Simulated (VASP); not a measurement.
Wanted: the native input for a VASP 6.6.1 run.

```yaml
Task: single point
Functional: PBEsol
Potentials_or_basis: VASP PAW PBE potentials, release 64 (Mg, S)
Cutoff: 600 eV
k_mesh: 6 × 6 × 6
Occupations: gaussian, width 0.02 eV
Spin: no spin polarisation
Dipole_correction: no
Further_INCAR_settings: ALGO = Normal; EDIFF = 1e-06; NBANDS = 11
```

The structure of MgS lies in POSCAR:

```
MgS
1.0
   -0.0269348802      2.5901872601      2.5901872601
    2.5901872601     -0.0269348802      2.5901872601
    2.5901872601      2.5901872601     -0.0269348802
Mg S
1 1
Direct
    0.0000000000      0.0000000000      0.0000000000
    0.5000000000      0.5000000000      0.5000000000
```

This cell differs from its parent crystal: strained cell.

One way to write it, as run:

INCAR

```
ALGO = Normal
EDIFF = 1E-6
ENCUT = 600
GGA = PS
GGA_COMPAT = False
ISIF = 2
ISMEAR = 0
LASPH = True
LCHARG = True
LELF = True
LREAL = False
LVHAR = True
LWAVE = False
NBANDS = 11
NELM = 120
PREC = Accurate
SIGMA = 0.02
```

KPOINTS

```
k-points
0
Gamma
  6 6 6
```

Potentials or basis: VASP PAW PBE potentials, release 64 (Mg, S).

The run is started by

```sh
$ cat potpaw_PBE.64/Mg/POTCAR potpaw_PBE.64/S/POTCAR > POTCAR
$ mpirun -np 1 vasp_std > vasp.out
```

Results of the run:

```
Pressure               : -1.3 GPa
Band gap on the k mesh : 2.60 eV (least direct gap 3.48 eV)
```

Caveat: the cell differs from its parent crystal (strained cell); the PAW data sets were made with another functional, which shifts forces and pressure a little.

Run time: 14 s on 1 thread of Intel Xeon 8481C (shared host), peak memory 0.17 GiB.
